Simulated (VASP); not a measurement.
Wanted: the native input for a VASP 6.6.1 run.

```
Task                   : single point
Functional             : PBEsol
Potentials or basis    : VASP PAW PBE potentials, release 64 (Al, Ga_d, As)
Cutoff                 : 500 eV
k mesh                 : 1 × 1 × 1, shifted
Occupations            : fermi-dirac, width 0.05 eV
Spin                   : no spin polarisation
Dipole correction      : no
Further INCAR settings : LREAL = Auto; ALGO = Normal; EDIFF = 1e-06; NBANDS = 321; ISYM = -1
```

The structure of Al11Ga5As16 lies in POSCAR:

```
Al11Ga5As16
1.0
   11.9981770000      0.0000000000      0.0000000000
    0.0000010000     13.8543020000      0.0000000000
    0.0000000000      0.0000000000     13.1525570000
Al Ga As
33 15 48
Direct
    0.0020400000      0.1668840000      0.0012710000
    0.0011160000      0.1662280000      0.5018350000
    0.3332890000      0.1655450000      0.9985640000
    0.3352830000      0.1677270000      0.5025700000
    0.1689130000      0.4176140000      0.5022200000
    0.0017290000      0.6673930000      0.9995940000
    0.9995470000      0.6633210000      0.4989060000
    0.6684280000      0.1673770000      0.9984920000
    0.6664210000      0.1660290000      0.5013660000
    0.5000150000      0.4166190000      0.9989020000
    0.5014880000      0.4186070000      0.4979290000
    0.3347940000      0.6658110000      0.0019110000
    0.8370050000      0.4160420000      0.0009710000
    0.8333070000      0.4154780000      0.4978970000
    0.6660330000      0.6663070000      0.9989110000
    0.6657790000      0.6667230000      0.4995190000
    0.4994260000      0.9180330000      0.0013890000
    0.8310050000      0.9173050000      0.9980950000
    0.8314540000      0.9143170000      0.4996550000
    0.1674680000      0.0847050000      0.2494450000
    0.1680780000      0.0867460000      0.7495940000
    0.0004650000      0.3344270000      0.2519920000
    0.1655160000      0.5830560000      0.2500620000
    0.1667880000      0.5833540000      0.7496450000
    0.9993810000      0.8338170000      0.2486180000
    0.0044100000      0.8356660000      0.7487760000
    0.8323200000      0.0835350000      0.2483420000
    0.8345280000      0.0817520000      0.7492940000
    0.6677920000      0.3314600000      0.2498950000
    0.6673890000      0.3340000000      0.7551540000
    0.5005010000      0.5834480000      0.2502330000
    0.8365380000      0.5853670000      0.7473340000
    0.6697280000      0.8340490000      0.2491370000
    0.1667400000      0.4173040000      0.0008740000
    0.3357300000      0.6659460000      0.5011150000
    0.1648350000      0.9169010000      0.0019090000
    0.1664290000      0.9153750000      0.4993070000
    0.4994550000      0.9159250000      0.4989960000
    0.0028490000      0.3315860000      0.7533940000
    0.4975010000      0.0810530000      0.2512080000
    0.4994640000      0.0856040000      0.7526510000
    0.3326950000      0.3341070000      0.2506130000
    0.3343350000      0.3342350000      0.7497420000
    0.4987320000      0.5825530000      0.7477170000
    0.3331950000      0.8338190000      0.2490850000
    0.3326910000      0.8333290000      0.7561360000
    0.8344960000      0.5834320000      0.2504970000
    0.6666670000      0.8314340000      0.7513140000
    0.9983330000      0.1657430000      0.1885920000
    0.9997520000      0.1670340000      0.6834540000
    0.3299260000      0.1645410000      0.1859250000
    0.3310870000      0.1675200000      0.6875500000
    0.1662240000      0.4170720000      0.1861590000
    0.1674150000      0.4194980000      0.6881960000
    0.9982570000      0.6670570000      0.1872450000
    0.9991580000      0.6676350000      0.6866710000
    0.6676920000      0.1668140000      0.1921090000
    0.6662870000      0.1684320000      0.6877620000
    0.4982970000      0.4153090000      0.1874580000
    0.4993770000      0.4157970000      0.6869310000
    0.3328280000      0.6666790000      0.1858690000
    0.3367260000      0.6669570000      0.6885030000
    0.1682200000      0.9164440000      0.1879250000
    0.1662640000      0.9140380000      0.6852250000
    0.8351110000      0.4151960000      0.1883060000
    0.8333760000      0.4129340000      0.6860870000
    0.6682840000      0.6663890000      0.1899190000
    0.6650420000      0.6682510000      0.6878770000
    0.5002170000      0.9187540000      0.1872420000
    0.4984560000      0.9206950000      0.6864540000
    0.8322700000      0.9176580000      0.1850020000
    0.8324880000      0.9178710000      0.6870180000
    0.1668860000      0.0839000000      0.4380120000
    0.1646660000      0.0823090000      0.9380110000
    0.9973170000      0.3353310000      0.4371020000
    0.0021260000      0.3318720000      0.9366310000
    0.5008570000      0.0841950000      0.4354130000
    0.5002390000      0.0835260000      0.9387870000
    0.3359220000      0.3317370000      0.4358820000
    0.3362380000      0.3342330000      0.9378360000
    0.1677720000      0.5843290000      0.4352510000
    0.1672860000      0.5851180000      0.9400240000
    0.0016320000      0.8349110000      0.4348420000
    0.9978380000      0.8337540000      0.9372790000
    0.8322420000      0.0867500000      0.4390990000
    0.8329100000      0.0812250000      0.9356210000
    0.6675540000      0.3317140000      0.4375010000
    0.6673110000      0.3323900000      0.9385970000
    0.5018280000      0.5832560000      0.4396030000
    0.4974210000      0.5828280000      0.9345110000
    0.3339910000      0.8319110000      0.4372900000
    0.3346290000      0.8326130000      0.9368360000
    0.8327410000      0.5835440000      0.4386620000
    0.8322340000      0.5838900000      0.9380530000
    0.6673020000      0.8361550000      0.4383530000
    0.6654580000      0.8320460000      0.9388860000
```

One way to write it, as run:

INCAR

```
SYSTEM = Al11Ga5As16
PREC = Accurate
ENCUT = 500
EDIFF = 1E-6
ISMEAR = -1
SIGMA = 0.05
LREAL = Auto
LASPH = .True.
NELM = 120
ALGO = Normal
ISIF = 2
LWAVE = .False.
LCHARG = .True.
GGA = PS
LELF = .True.
LVHAR = .True.
ISYM = -1
NBANDS = 321
GGA_COMPAT = .False.
KPAR = 1
```

KPOINTS

```
explicit points
1
Reciprocal
  0.25000000   0.25000000   0.25000000 1
```

Potentials or basis: VASP PAW PBE potentials, release 64 (Al, Ga_d, As).

Launch:

```sh
$ cat potpaw_PBE.64/Al/POTCAR potpaw_PBE.64/Ga_d/POTCAR potpaw_PBE.64/As/POTCAR > POTCAR
$ mpirun -np 4 vasp_std > vasp.out
```

It gave:

```json
{"Pressure": "0.3 GPa", "Largest force": "0.946 eV/Å", "Band gap on the k mesh": "1.64 eV"}
```

Caveat: the PAW data sets were made with another functional, which shifts forces and pressure a little; a shifted mesh leaves out Γ, where band edges can lie.

Run time: 11 min on 4 MPI ranks on AMD EPYC 7R43 64-Core Processor (Zen 3) (shared host), peak memory 0.7 GiB a rank.
